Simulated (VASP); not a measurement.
# Mg3Sb2 (P-3m1) in VASP: vibrations by perturbation theory with PBE

Aim: the vibrations by perturbation theory of Mg3Sb2 with PBE.

All numbers are computed with VASP 6.6.1; they aren't measurements. Logs are shortened: lines on timing, memory, paths and dates and some standing lists are left out, and cuts for length are marked.

## Step 1: The cell of the first run

It takes space group P-3m1 (No. 164, trigonal). The conventional cell has a = 4.551 Å, b = 4.551 Å, c = 7.195 Å, α = 90.00°, β = 90.00°, γ = 120.00°. Within 3.8 Å of Mg (site symmetry 3m) lie 4 Sb at 2.80 to 2.84 Å and 6 Mg at 3.23 to 3.74 Å. Mg (site symmetry -3m) has 6 Sb at 3.12 Å and 6 Mg at 3.74 Å within 4.1 Å. Within 3.7 Å of Sb (site symmetry 3m) lie 7 Mg at 2.80 to 3.12 Å.

## Step 2: Vibrations by perturbation theory, PBE

INCAR

```
  PREC = Accurate
  ENCUT = 600
  EDIFF = 1E-8
  ISMEAR = 0
  SIGMA = 0.01
  LREAL = F
  LASPH = T
  NELM = 120
  ALGO = Normal
  ISIF = 2
  LWAVE = F
  LCHARG = T
  GGA = PE
  IBRION = 8
  NSW = 1
  GGA_COMPAT = F
```

KPOINTS

```
regular mesh
0
Gamma
  5 5 3
```

POSCAR

```
Mg3Sb2
1.0
    4.5512473956      0.0000000000      0.0000000000
   -2.2756236978      3.9414958633      0.0000000000
    0.0000000000      0.0000000000      7.1953810854
Mg Sb
3 2
Direct
    0.3333333333      0.6666666667      0.6300000000
    0.6666666667      0.3333333333      0.3700000000
    0.0000000000      0.0000000000      0.0000000000
    0.3333333333      0.6666666667      0.2350000000
    0.6666666667      0.3333333333      0.7650000000
```

Potentials or basis: VASP PAW PBE potentials, release 64 (Mg, Sb).

Launch:

```console
> cat potpaw_PBE.64/Mg/POTCAR potpaw_PBE.64/Sb/POTCAR > POTCAR
> mpirun -np 1 vasp_std > vasp.out
```

OUTCAR:

```text
PREC = Accurate
   ENCUT = 600
   EDIFF = 1E-8
   ISMEAR = 0
   LREAL = F
   LASPH = T
   NELM = 120
   ISIF = 2
   GGA = PE
   IBRION = 8
   NSW = 1

 ion  position               nearest neighbor table
   1  0.333  0.667  0.630-   5 2.80   5 2.80   5 2.80   4 2.84   2 3.23   2 3.23   2 3.23
   2  0.667  0.333  0.370-   4 2.80   4 2.80   4 2.80   5 2.84   1 3.23   1 3.23   1 3.23
   3  0.000  0.000  0.000-   4 3.12   5 3.12   4 3.12   5 3.12   5 3.12   4 3.12
   4  0.333  0.667  0.235-   2 2.80   2 2.80   2 2.80   1 2.84   3 3.12   3 3.12   3 3.12
   5  0.667  0.333  0.765-   1 2.80   1 2.80   1 2.80   2 2.84   3 3.12   3 3.12   3 3.12

  LATTYP: Found a hexagonal cell.
 ALAT       =     4.5512473956
 C/A-ratio  =     1.5809690091

  Lattice vectors:

 A1 = (   4.5512473956,   0.0000000000,   0.0000000000)
 A2 = (  -2.2756236978,   3.9414958633,   0.0000000000)
 A3 = (   0.0000000000,   0.0000000000,   7.1953810854)

Analysis of symmetry for initial positions (statically):
=====================================================================
 Subroutine PRICEL returns:
 Original cell was already a primitive cell.

 Routine SETGRP: Setting up the symmetry group for a
 hexagonal supercell.

 Subroutine GETGRP returns: Found 12 space group operations
 (whereof 12 operations were pure point group operations)
 out of a pool of 24 trial point group operations.

The static configuration has the point symmetry D_3d.

Analysis of symmetry for dynamics (positions and initial velocities):
=====================================================================
 Subroutine PRICEL returns:
 Original cell was already a primitive cell.
[... 386 lines left out ...]
  free energy    TOTEN  =        -0.03595571 eV

  energy without entropy =       -0.03595571

------------------------ aborting loop because EDIFF is reached ----------------------------------------

 INTERNAL STRAIN TENSOR  FOR ION    4  DIRECTION 3   (eV/Angst):
 -----------------------------------------------------------------------------
     2.20740  0.00000  0.00000
     0.00000  2.20740 -0.00000
    -0.00000 -0.00000  6.07900

 INTERNAL STRAIN TENSOR FOR ION    5 for displacements in x,y,z  (eV/Angst):
          X           Y           Z          XY          YZ          ZX
  --------------------------------------------------------------------------------
  x     0.00000     0.00000     0.00000     4.76794    -0.00000    -4.00484
  y     4.76794    -4.76794     0.00000     0.00000    -4.40905     0.00000
  z    -2.20740    -2.20740    -6.07900     0.00000     0.00000     0.00000

 SECOND DERIVATIVES (NOT SYMMETRIZED)
 ------------------------------------
               1X          1Y          1Z          2X          2Y          2Z          3X          3Y          3Z          4X          4Y          4Z          5X          5Y          5Z
  1X    -4.628686    0.000000    0.000000    0.584055    0.000000    0.000000    0.153391   -0.000000    0.000000    0.265416    0.000000    0.000000    3.625823    0.000000    0.000000
  1Y     0.000000   -4.628686    0.000000    0.000000    0.584055    0.000000    0.000000    0.153391   -0.000000    0.000000    0.265416    0.000000    0.000000    3.625823    0.000000
  1Z    -0.000000    0.000000   -4.866253    0.000000    0.000000    0.114483    0.000000    0.000000    1.270138    0.000000   -0.000000    2.652050    0.000000    0.000000    0.829581
  2X     0.584055    0.000000    0.000000   -4.628686    0.000000    0.000000    0.153391   -0.000000    0.000000    3.625823    0.000000    0.000000    0.265416    0.000000    0.000000
  2Y     0.000000    0.584055    0.000000    0.000000   -4.628686    0.000000    0.000000    0.153391   -0.000000    0.000000    3.625823    0.000000    0.000000    0.265416    0.000000
  2Z     0.000000    0.000000    0.114483   -0.000000    0.000000   -4.866253    0.000000    0.000000    1.270138    0.000000    0.000000    0.829581    0.000000   -0.000000    2.652050
  3X     0.153142    0.000000    0.000000    0.153142    0.000000    0.000000   -1.049189    0.000000    0.000000    0.371452    0.000000    0.000000    0.371452    0.000000    0.000000
  3Y     0.000000    0.153142    0.000000    0.000000    0.153142    0.000000    0.000000   -1.049189    0.000000    0.000000    0.371452    0.000000    0.000000    0.371452    0.000000
  3Z     0.000000   -0.000000    1.270107    0.000000   -0.000000    1.270107    0.000000    0.000000   -2.708770    0.000000    0.000000    0.084278    0.000000    0.000000    0.084278
  4X     0.265160    0.000000    0.000000    3.626679    0.000000    0.000000    0.371402   -0.000000    0.000000   -4.449053    0.000000    0.000000    0.185811    0.000000    0.000000
  4Y     0.000000    0.265160    0.000000    0.000000    3.626679    0.000000    0.000000    0.371402    0.000000    0.000000   -4.449053    0.000000    0.000000    0.185811    0.000000
  4Z     0.000000   -0.000000    2.655507    0.000000   -0.000000    0.826999    0.000000    0.000000    0.085748    0.000000   -0.000000   -5.377498    0.000000    0.000000    1.809244
  5X     3.626679    0.000000    0.000000    0.265160    0.000000    0.000000    0.371402   -0.000000    0.000000    0.185811    0.000000    0.000000   -4.449053    0.000000    0.000000
  5Y     0.000000    3.626679    0.000000    0.000000    0.265160    0.000000    0.000000    0.371402    0.000000    0.000000    0.185811    0.000000    0.000000   -4.449053    0.000000
  5Z     0.000000   -0.000000    0.826999    0.000000   -0.000000    2.655507    0.000000    0.000000    0.085748    0.000000    0.000000    1.809244    0.000000   -0.000000   -5.377498

 Eigenvectors and eigenvalues of the dynamical matrix
 ----------------------------------------------------

   1 f  =    7.849071 THz    49.317169 2PiTHz  261.816833 cm-1    32.461135 meV
             X         Y         Z           dx          dy          dz
     -0.000000  2.627664  4.533090    -0.000000   -0.000000    0.608321
      2.275624  1.313832  2.662291     0.000000    0.000000    0.608321
      0.000000  0.000000  0.000000    -0.000000   -0.000000   -0.448289
     -0.000000  2.627664  1.690915    -0.000000    0.000000   -0.171651
      2.275624  1.313832  5.504467     0.000000    0.000000   -0.171651
[... 105 lines left out ...]
  15 f/i=    0.001092 THz     0.006860 2PiTHz    0.036420 cm-1     0.004515 meV
             X         Y         Z           dx          dy          dz
     -0.000000  2.627664  4.533090    -0.000000    0.000000   -0.277209
      2.275624  1.313832  2.662291    -0.000000    0.000000   -0.277209
      0.000000  0.000000  0.000000    -0.000000    0.000000   -0.277357
     -0.000000  2.627664  1.690915    -0.000000    0.000000   -0.620235
      2.275624  1.313832  5.504467    -0.000000    0.000000   -0.620235

--------------------------------------------------------------------------------------------------------

 ELASTIC MODULI CONTR FROM IONIC RELAXATION (kBar)
 Direction    XX          YY          ZZ          XY          YZ          ZX
 --------------------------------------------------------------------------------
 XX        -210.7608    104.3928      7.9008     -0.0000    106.5341      0.0000
 YY         104.3928   -210.7608      7.9008      0.0000   -106.5341     -0.0000
 ZZ           7.9008      7.9008   -208.6214     -0.0000     -0.0000     -0.0000
 XY          -0.0000      0.0000     -0.0000   -157.5768      0.0000    102.1131
 YZ         106.5341   -106.5341     -0.0000      0.0000   -105.1504     -0.0000
 ZX           0.0000     -0.0000     -0.0000    102.1131     -0.0000    -85.9077
 --------------------------------------------------------------------------------
```

OSZICAR:

```text
N       E                     dE             d eps       ncg     rms          rms(c)
DAV:   1     0.545798686464E+02    0.54580E+02   -0.56638E+03   288   0.113E+03
DAV:   2    -0.983595340174E+01   -0.64416E+02   -0.58624E+02   328   0.144E+02
DAV:   3    -0.150462906083E+02   -0.52103E+01   -0.48135E+01   388   0.409E+01
[... 88 lines left out ...]
RMM:   5    -0.359497770420E-01   -0.73545E-04   -0.68090E-06   479   0.143E-02    0.183E-03
RMM:   6    -0.359567529255E-01   -0.69759E-05   -0.28440E-07   509   0.288E-03    0.896E-04
RMM:   7    -0.359554872378E-01    0.12657E-05   -0.45642E-08   490   0.115E-03    0.186E-04
RMM:   8    -0.359553666530E-01    0.12058E-06   -0.53391E-09   518   0.228E-04    0.761E-05
RMM:   9    -0.359557165245E-01   -0.34987E-06   -0.18320E-09   502   0.154E-04    0.213E-05
RMM:  10    -0.359557079173E-01    0.86072E-08    0.65346E-10   524   0.394E-05    0.601E-06
 Linear response finished
```

stdout:

```text
POSCAR found type information on POSCAR MgSb
 POSCAR found :  2 types and       5 ions
 scaLAPACK will be used
 LDA part: xc-table for (Slater+PW92), standard interpolation
 POSCAR, INCAR and KPOINTS ok, starting setup
 FFT: planning ... GRIDC
 FFT: planning ... GRID_SOFT
 FFT: planning ... GRID
 WAVECAR not read
 entering main loop
 Linear response reoptimize wavefunctions to high precision
 Linear response DOF=           6
 Linear response progress:
 first order change of Fermi-energy   0.47639E-05
 force on displaced ion       1 direction 1 :  -4.629   0.000   0.000
 Linear response progress:
 first order change of Fermi-energy   0.35591E+00
 force on displaced ion       1 direction 3 :  -0.000   0.000  -4.866
 Linear response progress:
 first order change of Fermi-energy  -0.26893E-04
 force on displaced ion       3 direction 1 :  -1.049   0.000   0.000
 Linear response progress:
 first order change of Fermi-energy   0.12381E-04
 force on displaced ion       3 direction 3 :  -0.000  -0.000  -2.709
 Linear response progress:
 first order change of Fermi-energy  -0.29512E-04
 force on displaced ion       4 direction 1 :  -4.449   0.000  -0.000
 Linear response progress:
 first order change of Fermi-energy   0.84613E-01
 force on displaced ion       4 direction 3 :   0.000   0.000  -5.377
 Linear response finished
```

Run time: 16 min. Hardware: 1 thread of Intel Xeon 8259CL, shared host; peak memory 0.47 GiB.

What came out:

```yaml
Highest_phonon_frequency_at_Γ: 262 cm⁻¹
```

Phonon frequencies in cm⁻¹ (negative: imaginary):
```
              q point                                          frequencies
(0.000, 0.000, 0.000)  0 0 0 71 71 113 113 119 151 232 232 240 252 252 262
```

Caveat: the cell stands under pressure or tension, which shifts response properties; spin-orbit coupling is left out, which moves the levels of the heavy elements.
